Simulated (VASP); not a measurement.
# LaBi3 (Pm-3m) in VASP: single point with LDA

Aim: the single point of LaBi3 with LDA.

Program: VASP 6.6.1. These are calculated values, not measurements. Logs are shortened: lines on timing, memory, paths and dates and some standing lists are left out, and cuts for length are marked.

**1. The cell of the first run**

The structure is cubic, space group Pm-3m (No. 221). Conventional cell: a = 4.896 Å, b = 4.896 Å, c = 4.896 Å, α = 90.00°, β = 90.00°, γ = 90.00°. Within 4.6 Å of La (site symmetry m-3m) lie 12 Bi at 3.46 Å. Within 4.6 Å of Bi (site symmetry 4/mmm) lie 4 La at 3.46 Å and 8 Bi at 3.46 Å.

**2. Single point, LDA**

Input file INCAR:

```
SYSTEM = LaBi3
PREC = Accurate
ENCUT = 500
EDIFF = 1E-6
ISMEAR = 1
SIGMA = 0.1
LREAL = .False.
LASPH = .True.
NELM = 200
ALGO = Normal
ISIF = 2
LWAVE = .False.
LCHARG = .False.
NBANDS = 36
GGA_COMPAT = .False.
LMAXMIX = 6
```

Input file KPOINTS:

```
Automatic mesh
0
Gamma
  5 5 5
  0 0 0
```

Input file POSCAR:

```
LaBi3
1.0
    4.8963662772      0.0000000000      0.0000000000
    0.0000000000      4.8963662772      0.0000000000
    0.0000000000      0.0000000000      4.8963662772
La Bi
1 3
Direct
    0.0000000000      0.0000000000      0.0000000000
    0.0000000000      0.5000000000      0.5000000000
    0.5000000000      0.0000000000      0.5000000000
    0.5000000000      0.5000000000      0.0000000000
```

Potentials or basis: VASP PAW LDA potentials, release 64 (La, Bi_d).

Started as:

```sh
cat potpaw_LDA.64/La/POTCAR potpaw_LDA.64/Bi_d/POTCAR > POTCAR
mpirun -np 1 vasp_std > vasp.out
```

OUTCAR:

```text
SYSTEM = LaBi3
   PREC = Accurate
   ENCUT = 500
   EDIFF = 1E-6
   ISMEAR = 1
   LREAL = .False.
   LASPH = .True.
   NELM = 200
   ISIF = 2

 ion  position               nearest neighbor table
   1  0.000  0.000  0.000-   2 3.46   3 3.46   4 3.46   2 3.46   3 3.46   2 3.46   4 3.46   2 3.46
                             3 3.46   4 3.46   3 3.46   4 3.46
   2  0.000  0.500  0.500-   1 3.46   3 3.46   4 3.46   1 3.46   4 3.46   1 3.46   3 3.46   1 3.46
                             3 3.46   4 3.46   4 3.46   3 3.46
   3  0.500  0.000  0.500-   1 3.46   2 3.46   4 3.46   1 3.46   4 3.46   2 3.46   4 3.46   4 3.46
                             1 3.46   2 3.46   1 3.46   2 3.46
   4  0.500  0.500  0.000-   1 3.46   2 3.46   3 3.46   2 3.46   3 3.46   1 3.46   3 3.46   3 3.46
                             1 3.46   2 3.46   2 3.46   1 3.46

  LATTYP: Found a simple cubic cell.
 ALAT       =     4.8963662772

  Lattice vectors:

 A1 = (   4.8963662772,   0.0000000000,   0.0000000000)
 A2 = (   0.0000000000,   4.8963662772,   0.0000000000)
 A3 = (   0.0000000000,   0.0000000000,   4.8963662772)

Analysis of symmetry for initial positions (statically):
=====================================================================
 Subroutine PRICEL returns:
 Original cell was already a primitive cell.

 Routine SETGRP: Setting up the symmetry group for a
 simple cubic supercell.

 Subroutine GETGRP returns: Found 48 space group operations
 (whereof 48 operations were pure point group operations)
 out of a pool of 48 trial point group operations.

The static configuration has the point symmetry O_h .

Analysis of symmetry for dynamics (positions and initial velocities):
=====================================================================
 Subroutine PRICEL returns:
 Original cell was already a primitive cell.

 Routine SETGRP: Setting up the symmetry group for a
 simple cubic supercell.

 Subroutine GETGRP returns: Found 48 space group operations
 (whereof 48 operations were pure point group operations)
 out of a pool of 48 trial point group operations.

The dynamic configuration has the point symmetry O_h .

 Subroutine INISYM returns: Found 48 space group operations
 (whereof 48 operations are pure point group operations),
 and found     1 'primitive' translations

----------------------------------------------------------------------------------------

                                     Primitive cell

  volume of cell :     117.3875

  direct lattice vectors                    reciprocal lattice vectors
     4.896366277  0.000000000  0.000000000     0.204233087  0.000000000  0.000000000
     0.000000000  4.896366277  0.000000000     0.000000000  0.204233087  0.000000000
     0.000000000  0.000000000  4.896366277     0.000000000  0.000000000  0.204233087

  length of vectors
     4.896366277  4.896366277  4.896366277     0.204233087  0.204233087  0.204233087

  position of ions in fractional coordinates (direct lattice)
     0.000000000  0.000000000  0.000000000
     0.000000000  0.500000000  0.500000000
     0.500000000  0.000000000  0.500000000
     0.500000000  0.500000000  0.000000000

  ion indices of the primitive-cell ions
   primitive index   ion index
                 1           1
                 2           2
                 3           3
                 4           4

----------------------------------------------------------------------------------------

 KPOINTS: Automatic mesh

Automatic generation of k-mesh.
 Grid dimensions read from file:
 generate k-points for:    5    5    5

 Generating k-lattice:

  Cartesian coordinates                     Fractional coordinates (reciprocal lattice)
     0.040846617  0.000000000  0.000000000     0.200000000  0.000000000  0.000000000
     0.000000000  0.040846617  0.000000000     0.000000000  0.200000000  0.000000000
     0.000000000  0.000000000  0.040846617     0.000000000  0.000000000  0.200000000

  Length of vectors
     0.040846617  0.040846617  0.040846617

  Shift w.r.t. Gamma in fractional coordinates (k-lattice)
     0.000000000  0.000000000  0.000000000

 Subroutine IBZKPT returns following result:
 ===========================================

 Found     10 irreducible k-points:

 Following reciprocal coordinates:
            Coordinates               Weight
  0.000000  0.000000  0.000000      1.000000
  0.200000  0.000000  0.000000      6.000000
  0.400000  0.000000  0.000000      6.000000
  0.200000  0.200000  0.000000     12.000000
  0.400000  0.200000  0.000000     24.000000
  0.400000  0.400000  0.000000     12.000000
  0.200000  0.200000  0.200000      8.000000
  0.400000  0.200000  0.200000     24.000000
  0.400000  0.400000  0.200000     24.000000
  0.400000  0.400000  0.400000      8.000000
   k-points           NKPTS =     10   k-points in BZ     NKDIM =     10   number of bands    NBANDS=     36
   number of dos      NEDOS =    301   number of ions     NIONS =      4
   total plane-waves  NPLWV =  46656
   dimension x,y,z NGX =    36 NGY =   36 NGZ =   36
   dimension x,y,z NGXF=    72 NGYF=   72 NGZF=   72
   ions per type =               1   3
   NGX,Y,Z   is equivalent  to a cutoff of  12.22, 12.22, 12.22 a.u.
   NGXF,Y,Z  is equivalent  to a cutoff of  24.45, 24.45, 24.45 a.u.
 SYSTEM =  LaBi3
   PREC   = accura    normal or accurate (medium, high low for compatibility)
   ISTART =      0    job   : 0-new  1-cont  2-samecut
   ICHARG =      2    charge: 1-file 2-atom 10-const
   ISPIN  =      1    spin polarized calculation?
   LNONCOLLINEAR =      F non collinear calculations
   LSORBIT =      F    spin-orbit coupling
   LASPH  =      T    aspherical Exc in radial PAW
   ENCUT  =  500.0 eV  36.75 Ry    6.06 a.u.   8.93  8.93  8.93*2*pi/ulx,y,z
   NELM   =    200;   NELMIN=  2; NELMDL= -5     # of ELM steps
   EDIFF  = 0.1E-05   stopping-criterion for ELM
   LREAL  =      F    real-space projection
   EDIFFG = 0.1E-04   stopping-criterion for IOM
   NSW    =      0    number of steps for IOM
   IBRION =     -1    ionic relax: 0-MD 1-quasi-New 2-CG
   NFREE  =      0    steps in history (QN), initial steepest desc. (CG)
   ISIF   =      2    stress and relaxation
   ISYM   =      2    0-nonsym 1-usesym 2-fastsym
   POTIM  = 0.5000    time-step for ionic-motion
   TEBEG  =    0.0;   TEEND  =   0.0 temperature during run
   PSTRESS=    0.0 pullay stress
   NELECT =      56.0000    total number of electrons
   NUPDOWN=      -1.0000    fix difference up-down
   EMIN   =  10.00;   EMAX   =-10.00  energy-range for DOS
   EFERMI =   0.00;   METHOD = LEGACY
   ISMEAR =     1;   SIGMA  =   0.10  broadening in eV -4-tet -1-fermi 0-gaus
   EFERMI_NEDOS =   21; number of points for ismear=-14 and -15
   IALGO  =     38    algorithm
   IMIX   =      4    mixing-type and parameters
     AMIX     =   0.40;   BMIX     =  1.00
     AMIX_MAG =   1.60;   BMIX_MAG =  1.00
  volume/ion in A,a.u.               =      29.35       198.04
  Fermi-wavevector in a.u.,A,eV,Ry     =   1.279176  2.417292 22.263091  1.636291
  Thomas-Fermi vector in A             =   2.411676
   LORBIT       =      0    0 simple, 1 ext, 2 COOP (PROOUT), +10 PAW based schemes
   GGA     = CA    functional components
   LHFCALC =     F    Hartree Fock is set to
   AEXX    =    0.0000 exact exchange contribution
   IVDW    =     0    specifies the selected vdW correction
   LEPSILON=     F    determine dielectric tensor
   LRPA    =     F    only Hartree local field effects (RPA)
 non-spin polarized calculation
 Methfessel and Paxton  Order N= 1 SIGMA  =   0.10
  energy-cutoff  :      500.00
  volume of cell :      117.39
 maximum number of plane-waves:      3004
 NGX is ok and might be reduce to    36

 number of electron      55.9999982 magnetization

 Free energy of the ion-electron system (eV)
  ---------------------------------------------------
  ext. energy  EPLUGINS =         0.00000000
  ---------------------------------------------------
  free energy    TOTEN  =       -21.73702875 eV

  energy without entropy =      -21.72887872  energy(sigma->0) =      -21.73431207

 E-fermi :   9.0100     XC(G=0): -10.7868

 val. band max:        8.9935805428   @ k =   0.4000   0.2000   0.0000
 cond. band min:       9.0358244973   @ k =   0.4000   0.4000   0.2000
 fundamental gap:      0.0422439545
 Fermi energy:         9.0099685152

 k-point     1 :       0.0000    0.0000    0.0000
  band No.  band energies     occupation
      1     -23.8878      2.00000
      2     -13.8493      2.00000
      3     -13.8493      2.00000
      4     -13.8493      2.00000
      5     -13.8433      2.00000
      6     -13.7112      2.00000
[... 28 lines left out ...]
     35      10.7991     -0.00000
     36      10.7992     -0.00000

 k-point     2 :       0.2000    0.0000    0.0000
  band No.  band energies     occupation
      1     -23.8864      2.00000
      2     -13.8466      2.00000
      3     -13.8318      2.00000
      4     -13.8263      2.00000
      5     -13.8263      2.00000
      6     -13.7133      2.00000
[... 28 lines left out ...]
     35      10.7721     -0.00000
     36      10.8366     -0.00000

 k-point     3 :       0.4000    0.0000    0.0000
  band No.  band energies     occupation
      1     -23.8841      2.00000
      2     -13.8422      2.00000
      3     -13.8064      2.00000
      4     -13.7657      2.00000
      5     -13.7657      2.00000
      6     -13.7325      2.00000
[... 28 lines left out ...]
     35      10.6946     -0.00000
     36      10.7531     -0.00000

 k-point     4 :       0.2000    0.2000    0.0000
  band No.  band energies     occupation
      1     -23.8852      2.00000
      2     -13.8294      2.00000
      3     -13.8252      2.00000
      4     -13.8181      2.00000
      5     -13.8066      2.00000
      6     -13.7158      2.00000
[... 28 lines left out ...]
     35      10.7026     -0.00000
     36      10.8588     -0.00000

 k-point     5 :       0.4000    0.2000    0.0000
  band No.  band energies     occupation
      1     -23.8832      2.00000
      2     -13.8209      2.00000
      3     -13.8002      2.00000
      4     -13.7659      2.00000
      5     -13.7625      2.00000
      6     -13.7397      2.00000
[... 28 lines left out ...]
     35      10.7683     -0.00000
     36      10.8109     -0.00000

 k-point     6 :       0.4000    0.4000    0.0000
  band No.  band energies     occupation
      1     -23.8816      2.00000
      2     -13.7881      2.00000
      3     -13.7744      2.00000
      4     -13.7667      2.00000
      5     -13.7507      2.00000
      6     -13.7460      2.00000
[... 28 lines left out ...]
     35      10.8073     -0.00000
     36      10.8676     -0.00000

 k-point     7 :       0.2000    0.2000    0.2000
  band No.  band energies     occupation
      1     -23.8841      2.00000
      2     -13.8284      2.00000
      3     -13.8052      2.00000
      4     -13.8052      2.00000
      5     -13.7990      2.00000
      6     -13.7141      2.00000
[... 28 lines left out ...]
     35      10.7338     -0.00000
     36      10.9346     -0.00000

 k-point     8 :       0.4000    0.2000    0.2000
  band No.  band energies     occupation
      1     -23.8824      2.00000
      2     -13.8147      2.00000
      3     -13.7887      2.00000
      4     -13.7675      2.00000
      5     -13.7626      2.00000
      6     -13.7415      2.00000
[... 28 lines left out ...]
     35      10.7193     -0.00000
     36      11.0128      0.00000

 k-point     9 :       0.4000    0.4000    0.2000
  band No.  band energies     occupation
      1     -23.8810      2.00000
      2     -13.7973      2.00000
      3     -13.7736      2.00000
      4     -13.7734      2.00000
      5     -13.7541      2.00000
      6     -13.7415      2.00000
[... 28 lines left out ...]
     35      10.8284     -0.00000
     36      10.9650     -0.00000

 k-point    10 :       0.4000    0.4000    0.4000
  band No.  band energies     occupation
      1     -23.8801      2.00000
      2     -13.7996      2.00000
      3     -13.7843      2.00000
      4     -13.7843      2.00000
      5     -13.7547      2.00000
      6     -13.7547      2.00000
[... 28 lines left out ...]
     35      11.0145      0.00000
     36      11.3177      0.00000

------------------------ aborting loop because EDIFF is reached ----------------------------------------

  FORCE on cell =-STRESS in cart. coord.  units (eV):
  Direction    XX          YY          ZZ          XY          YZ          ZX
  --------------------------------------------------------------------------------------
  -------------------------------------------------------------------------------------
  Total        0.0231676      0.0231676      0.0231676      0.0000000      0.0000000     -0.0000000
  in kB        0.3162055      0.3162055      0.3162055      0.0000000      0.0000000     -0.0000000
  external PRESSURE =       0.3162055 kB  Pullay stress =       0.0000000 kB

 VOLUME and BASIS-vectors are now :
 -----------------------------------------------------------------------------
  energy-cutoff  :      500.00
  volume of cell :      117.39
      direct lattice vectors                 reciprocal lattice vectors
     4.896366277  0.000000000  0.000000000     0.204233087  0.000000000  0.000000000
     0.000000000  4.896366277  0.000000000     0.000000000  0.204233087  0.000000000
     0.000000000  0.000000000  4.896366277     0.000000000  0.000000000  0.204233087

 POSITION                                       TOTAL-FORCE (eV/Angst)
 -----------------------------------------------------------------------------------
      0.00000      0.00000      0.00000         0.000000      0.000000      0.000000
      0.00000      2.44818      2.44818         0.000000      0.000000      0.000000
      2.44818      0.00000      2.44818         0.000000      0.000000      0.000000
      2.44818      2.44818      0.00000         0.000000      0.000000      0.000000
 -----------------------------------------------------------------------------------
    total drift:                                0.000000      0.000000      0.000000

  FREE ENERGIE OF THE ION-ELECTRON SYSTEM (eV)
  ---------------------------------------------------
  free  energy   TOTEN  =       -21.7370287532 eV

  energy  without entropy=      -21.7288787163  energy(sigma->0) =      -21.73431207
```

Run time: 42 s. Hardware: 1 thread of Intel Xeon 8481C, shared host; peak memory 0.2 GiB.

Results:

```
Free energy            : -21.7370 eV
Pressure               : 0.0 GPa
Band gap on the k mesh : zero (bands 28 and 29 overlap by 1.62 eV)
```

Levels at points of the mesh, in eV from the Fermi level:
```csv
k point,band 26,band 27,band 28,band 29,band 30,band 31
"(0.00, 0.00, 0.00)",-0.24,-0.24,-0.24,0.83,0.83,1.27
```

Caveat: spin-orbit coupling is left out, which moves the levels of the heavy elements.

The gap in the log of VASP goes by the Fermi energy; the results here count the filled bands.